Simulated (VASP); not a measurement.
# Sb4H in VASP: relaxation of the atoms with PBEsol

Aim: the relaxation of the atoms of Sb4H with PBEsol.

All numbers are computed with VASP 6.6.1; they aren't measurements. Logs are shortened: lines on timing, memory, paths and dates and some standing lists are left out, and cuts for length are marked.

### Step 1. The cell of the first run

The cell holds a slab with vacuum, 5 atoms: a = 3.062 Å, b = 4.330 Å, c = 25.495 Å, α = 90.00°, β = 90.00°, γ = 90.00°.

### Step 2. Relaxation of the atoms, PBEsol

Input file INCAR:

```
PREC = Accurate
ENCUT = 520
EDIFF = 1E-6
ISMEAR = 0
SIGMA = 0.1
LREAL = F
LASPH = T
NELM = 100
ALGO = Normal
ISIF = 2
LWAVE = F
LCHARG = F
LDIPOL = T
IDIPOL = 3
DIPOL = 0.5 0.5 0.494
GGA = PS
IBRION = 2
NSW = 90
EDIFFG = -0.03
```

Input file KPOINTS:

```
regular mesh
0
Gamma
  9 7 1
```

Input file POSCAR:

```
Sb4H
1.0
    3.0617437794      0.0000000000      0.0000000000
    0.0000000000      4.3299595773      0.0000000000
    0.0000000000      0.0000000000     25.4949393660
Sb H
4 1
Selective dynamics
Direct
    0.0000000000      0.5000000000      0.3333994986  F F F
    0.0000000000      0.0000000000      0.4183175192  F F F
    0.0000000000      0.5000000000      0.5127236439  T T T
    0.0000000000      0.0000000000      0.5876401211  T T T
    0.5000000000      0.0000000000      0.6166654892  T T T
```

Potentials or basis: VASP PAW PBE potentials, release 64 (Sb, H).

Command:

```sh
cat potpaw_PBE.64/Sb/POTCAR potpaw_PBE.64/H/POTCAR > POTCAR
mpirun -np 1 vasp_std > vasp.out
```

OUTCAR:

```text
PREC = Accurate
   ENCUT = 520
   EDIFF = 1E-6
   ISMEAR = 0
   LREAL = F
   LASPH = T
   NELM = 100
   ISIF = 2
   GGA = PS
   IBRION = 2
   NSW = 90
   EDIFFG = -0.03

 ion  position               nearest neighbor table
   1  0.000  0.500  0.333-   2 3.06   2 3.06
   2  0.000  0.000  0.418-   1 3.06   1 3.06   3 3.24   3 3.24
   3  0.000  0.500  0.513-   4 2.89   4 2.89   2 3.24   2 3.24
   4  0.000  0.000  0.588-   5 1.70   5 1.70   3 2.89   3 2.89
   5  0.500  0.000  0.617-   4 1.70   4 1.70

  LATTYP: Found a simple orthorhombic cell.
 ALAT       =     3.0617437794
 B/A-ratio  =     1.4142135624
 C/A-ratio  =     8.3269343234

  Lattice vectors:

 A1 = (   3.0617437794,   0.0000000000,   0.0000000000)
 A2 = (   0.0000000000,   4.3299595773,   0.0000000000)
 A3 = (   0.0000000000,   0.0000000000,  25.4949393660)

Analysis of symmetry for initial positions (statically):
=====================================================================
 Subroutine PRICEL returns:
 Original cell was already a primitive cell.

 Routine SETGRP: Setting up the symmetry group for a
 simple orthorhombic supercell.

 Subroutine GETGRP returns: Found  4 space group operations
 (whereof  4 operations were pure point group operations)
 out of a pool of  8 trial point group operations.

The static configuration has the point symmetry C_2v.

Analysis of symmetry for dynamics (positions and initial velocities):
=====================================================================
 Subroutine PRICEL returns:
 Original cell was already a primitive cell.

 Routine SETGRP: Setting up the symmetry group for a
 simple orthorhombic supercell.

 Subroutine GETGRP returns: Found  4 space group operations
 (whereof  4 operations were pure point group operations)
 out of a pool of  8 trial point group operations.

The dynamic configuration has the point symmetry C_2v.

Analysis of constrained symmetry for selective dynamics:
=====================================================================
 Subroutine PRICEL returns:
 Original cell was already a primitive cell.

 Routine SETGRP: Setting up the symmetry group for a
 simple orthorhombic supercell.

 Subroutine GETGRP returns: Found  4 space group operations
 (whereof  4 operations were pure point group operations)
 out of a pool of  8 trial point group operations.

The constrained configuration has the point symmetry C_2v.

 Subroutine INISYM returns: Found  4 space group operations
 (whereof  4 operations are pure point group operations),
 and found     1 'primitive' translations

[... 156 lines left out ...]
  in kB       50.8386092     -4.6681463      4.7148419      0.0000000      0.0000000      0.0000000
  external PRESSURE =      16.9617683 kB  Pullay stress =       0.0000000 kB
[... 26 lines left out ...]
--------------------------------------- Ionic step        2  -------------------------------------------

 number of electron      20.9999997 magnetization

 E-fermi :   0.0306     XC(G=0):  -4.0284

 val. band max:        0.0227150873   @ k =   0.1111   0.2857   0.0000
 cond. band min:       0.0506167639   @ k =   0.2222   0.4286   0.0000
 fundamental gap:      0.0279016766
 Fermi energy:         0.0305655627

 k-point     1 :       0.0000    0.0000    0.0000
  band No.  band energies     occupation
      1     -13.3477      2.00000
      2     -11.6134      2.00000
      3     -10.3345      2.00000
      4      -8.5581      2.00000
      5      -4.4164      2.00000
      6      -3.7602      2.00000
      7      -2.4983      2.00000
      8      -2.1688      2.00000
      9      -0.8521      2.00000
     10       0.1185      0.21347
     11       1.1451      0.00000
     12       2.0249      0.00000
     13       2.5092      0.00000
     14       2.9355      0.00000
[... 392 lines left out ...]
  FREE ENERGIE OF THE ION-ELECTRON SYSTEM (eV)
  ---------------------------------------------------
  free  energy   TOTEN  =       -19.3446657802 eV

  energy  without entropy=      -19.3287864198  energy(sigma->0) =      -19.33672610

[... ionic steps 4 to 15 ...]

--------------------------------------- Ionic step       16  -------------------------------------------

 number of electron      20.9999997 magnetization

------------------------ aborting loop because EDIFF is reached ----------------------------------------
[... 73 lines left out ...]
--------------------------------------- Ionic step       18  -------------------------------------------

 number of electron      20.9999996 magnetization

 dipolmoment           0.000000      0.000000     -0.028860 electrons x Angstroem

 Free energy of the ion-electron system (eV)
  ---------------------------------------------------
  ext. energy  EPLUGINS =         0.00000000
  ---------------------------------------------------
  free energy    TOTEN  =       -19.49647701 eV

  energy without entropy =      -19.48437118  energy(sigma->0) =      -19.49042410

 E-fermi :  -0.2972     XC(G=0):  -4.1165

 val. band max:       -0.3077032858   @ k =   0.1111   0.4286   0.0000
 cond. band min:      -0.2775347639   @ k =   0.1111   0.2857   0.0000
 fundamental gap:      0.0301685219
 Fermi energy:        -0.2972190666

 k-point     1 :       0.0000    0.0000    0.0000
  band No.  band energies     occupation
      1     -12.6273      2.00000
      2     -11.7661      2.00000
      3     -10.3620      2.00000
      4      -8.6816      2.00000
      5      -4.7232      2.00000
      6      -3.3180      2.00000
      7      -2.6789      2.00000
      8      -2.2302      2.00000
      9      -0.9931      2.00000
     10      -0.1852      0.11327
     11       1.1310      0.00000
     12       1.7758      0.00000
     13       1.9554      0.00000
     14       3.2993      0.00000
[... 311 lines left out ...]
      3      -7.9032      2.00000
      4      -7.4339      2.00000
      5      -6.3876      2.00000
      6      -4.1187      2.00000
      7      -3.6576      2.00000
      8      -3.2731      2.00000
      9      -3.0986      2.00000
     10      -2.8064      2.00000
     11      -1.2289      2.00000
     12      -0.8288      2.00000
     13       0.4149      0.00000
     14       1.7091      0.00000

------------------------ aborting loop because EDIFF is reached ----------------------------------------

 vacuum level on the upper side and lower side of the slab       (xc-potential included)        -0.391         0.020

  FORCE on cell =-STRESS in cart. coord.  units (eV):
  Direction    XX          YY          ZZ          XY          YZ          ZX
  --------------------------------------------------------------------------------------
  -------------------------------------------------------------------------------------
  Total        3.4423120     -2.5931066     -1.1844004      0.0000000      0.0000000      0.0000000
  in kB       16.3175194    -12.2920490     -5.6143883      0.0000000      0.0000000      0.0000000
  external PRESSURE =      -0.5296393 kB  Pullay stress =       0.0000000 kB
[... 20 lines left out ...]
  FREE ENERGIE OF THE ION-ELECTRON SYSTEM (eV)
  ---------------------------------------------------
  free  energy   TOTEN  =       -19.4964770100 eV

  energy  without entropy=      -19.4843711801  energy(sigma->0) =      -19.49042410

 reached required accuracy - stopping structural energy minimisation

 vacuum level on the upper side and lower side of the slab         3.699         4.107
```

CONTCAR:

```text
Sb4H
   1.00000000000000
     3.0617437794000000    0.0000000000000000    0.0000000000000000
     0.0000000000000000    4.3299595773000004    0.0000000000000000
     0.0000000000000000    0.0000000000000000   25.4949393660000005
  Sb              H
     4     1
Selective dynamics
Direct
     0.0000000000000000    0.5000000000000000    0.3333994986000022   F   F   F
     0.0000000000000000    0.0000000000000000    0.4183175192000022   F   F   F
     0.0000000000000000    0.5000000000000000    0.5085713027843677   T   T   T
     0.0000000000000000    0.0000000000000000    0.5926753563000700   T   T   T
     0.5000000000000000    0.0000000000000000    0.6403144028643861   T   T   T

  0.00000000E+00  0.00000000E+00  0.00000000E+00
  0.00000000E+00  0.00000000E+00  0.00000000E+00
  0.00000000E+00  0.00000000E+00  0.00000000E+00
  0.00000000E+00  0.00000000E+00  0.00000000E+00
  0.00000000E+00  0.00000000E+00  0.00000000E+00
```

Wall time 17 min (1 thread of Intel Xeon Platinum 8488C (Sapphire Rapids), shared host); peak memory 0.47 GiB.

Results:

```
Free energy               : -19.4965 eV
Energy gained by relaxing : 118.4 meV/atom
Ionic steps               : 18
Band gap on the k mesh    : zero (an odd number of electrons rules out a gap without spin polarisation)
```

Step by step:
```csv
step,energy change (eV),largest force on free atoms (eV/Å),pressure (GPa)
1,0.0000,2.1584,1.70
2,-0.2885,1.3673,1.44
3,-0.4402,0.9760,1.17
4,-0.4442,0.9821,1.12
5,-0.5239,0.4729,0.84
6,-0.5500,0.2033,0.62
7,-0.5502,0.1856,0.61
8,-0.5544,0.1443,0.58
9,-0.5641,0.1990,0.51
10,-0.5696,0.3710,0.39
11,-0.5720,0.3522,0.36
12,-0.5781,0.2946,0.30
13,-0.5856,0.1825,0.16
14,-0.5833,0.2234,-0.08
15,-0.5873,0.1575,0.06
16,-0.5890,0.1276,0.04
17,-0.5918,0.0388,-0.03
18,-0.5920,0.0202,-0.05
```

Final structure:
```
Sb H
1.0
     3.06174    0.00000    0.00000
     0.00000    4.32996    0.00000
     0.00000    0.00000   25.49494
Sb H
4 1
Direct
  0.00000 0.50000 0.33340
  0.00000 0.00000 0.41832
  0.00000 0.50000 0.50857
  0.00000 0.00000 0.59268
  0.50000 0.00000 0.64031
```

Caveat: the PAW data sets were made with another functional, which shifts forces and pressure a little; spin-orbit coupling is left out, which moves the levels of the heavy elements; an odd number of electrons without spin polarisation forces a metal; a magnetic or distorted state may lie lower.

The gap in the log of VASP goes by the Fermi energy; the results here count the filled bands.